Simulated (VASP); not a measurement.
System: Te2Mo, a slab with vacuum.

```
Mo Te
1.0
     3.52575    0.00000    0.00000
    -1.76287    3.05339    0.00000
     0.00000    0.00000   31.53418
Mo Te
1 2
Direct
  0.33333 0.66667 0.28540
  0.66667 0.33333 0.34254
  0.66667 0.33333 0.22827
```

This cell differs from its parent crystal: strain -1.0%.

Base run:

- Program: VASP 6.6.1
- Functional: r2SCAN
- Potentials or basis: VASP PAW PBE potentials, release 64 (Mo_sv, Te)
- Cutoff: 520 eV
- k mesh: 12 × 12 × 1
- Occupations: gaussian, width 0.01 eV
- Spin: no spin polarisation

Its results: band gap on the k mesh 1.21 eV; largest force 0.028 eV/Å.

Problem. The run is repeated on the same cell with these changes: functional from r2SCAN to HSE06; k mesh from 12 × 12 × 1 to 6 × 6 × 1. What comes out?

Solution. Band gap on the k mesh 1.56 eV; largest force 0.311 eV/Å.

Several settings changed at once.

Caveats: the PAW data sets were made with another functional, which shifts forces and pressure a little; spin-orbit coupling is left out, which moves the levels of the heavy elements.

A k mesh can miss the band edges.

Wall-clock times with 3 atoms in the input: r2SCAN single point, 23 min on one MPI rank of AMD EPYC 7R13; HSE06 single point, 44 min on one MPI rank of virtual AMD Turin. Launch command: `mpirun -np 1 vasp_std > vasp.out`. The times give a sense of scale, and aren't a controlled comparison. The hosts were shared with other jobs.
